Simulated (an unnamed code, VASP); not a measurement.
# MgO in VASP and in the unnamed code

File INCAR:

```
PREC = Accurate
ENCUT = 600
EDIFF = 1E-6
ISMEAR = 0
SIGMA = 0.1
LREAL = False
LASPH = True
NELM = 120
ALGO = Normal
ISIF = 2
LWAVE = False
LCHARG = False
GGA = PE
NBANDS = 11
GGA_COMPAT = False
```

KPOINTS

```
Automatic mesh
0
Gamma
  8 8 8
```

File POSCAR:

```
MgO
1.0
    0.0000000000      2.1351500000      2.1351500000
    2.1351500000      0.0000000000      2.1351500000
    2.1351500000      2.1351500000      0.0000000000
Mg O
1 1
Direct
    0.0000000000      0.0000000000      0.0000000000
    0.5000000000      0.5000000000      0.5000000000
```

Input for the unnamed code:

```yaml
crystal:
  lattice:
    - [0.0, 2.13515, 2.13515]
    - [2.13515, 0.0, 2.13515]
    - [2.13515, 2.13515, 0.0]
  atoms:
    - { symbol: Mg, position: [0.0, 0.0, 0.0] }
    - { symbol: O, position: [0.5, 0.5, 0.5] }
basis:
  ecutwfc: 420
kpoints:
  mp_grid: { grid: [8, 8, 8] }
hamiltonian:
  xc: pbe
  pseudopotentials: { kind: paw, paw: { folder: soft_1 } }
scf:
  occupations: { method: gaussian, width: 0.1 }
output:
  forces: true
  stress: true
  eigenvalues: true
```

Alike in both runs: task single point; functional PBE; k mesh 8 × 8 × 8; occupations gaussian, width 0.1 eV; no spin polarisation.

|  | VASP | unnamed code |
| --- | --- | --- |
| version | VASP 6.6.1 | unnamed code |
| potentials or method | VASP PAW PBE potentials, release 64 (Mg, O) | scalar-relativistic, plane waves, PAW |
| plane-wave cutoff (eV) | 600 | 420 |
| valence electrons in the cell | 8 | 16 |

```csv
,VASP,unnamed code,unnamed code less VASP
gap on the k mesh at the Fermi level (eV),4.34,4.36,+0.019
least direct gap on the mesh (eV),4.34,4.36,+0.019
pressure (GPa),-2.7,-1.6,+1.09
```

VASP's potentials hold 8 valence electrons a cell and the unnamed code's 16, so a difference there can come from the potentials and not from the codes.

Run times:

|  | VASP | unnamed code |
| --- | --- | --- |
| wall time | not given | 0.84 s |
| run on | 1 core | 2 threads |
| processor | Intel Xeon 8259CL | Arm Neoverse N1 |
| launch command | `mpirun -np 1 vasp_std > vasp.out` | `dft run input.yaml --threads 2 --pin off --max-ram 6144MiB --backend cpu --events-out ev --progress --plain --runs-dir out` |

Each run was timed once on a shared host, so it is rough. A run may also have computed things that aren't shown. The unnamed code was a development build. These times show the scale of the cost.
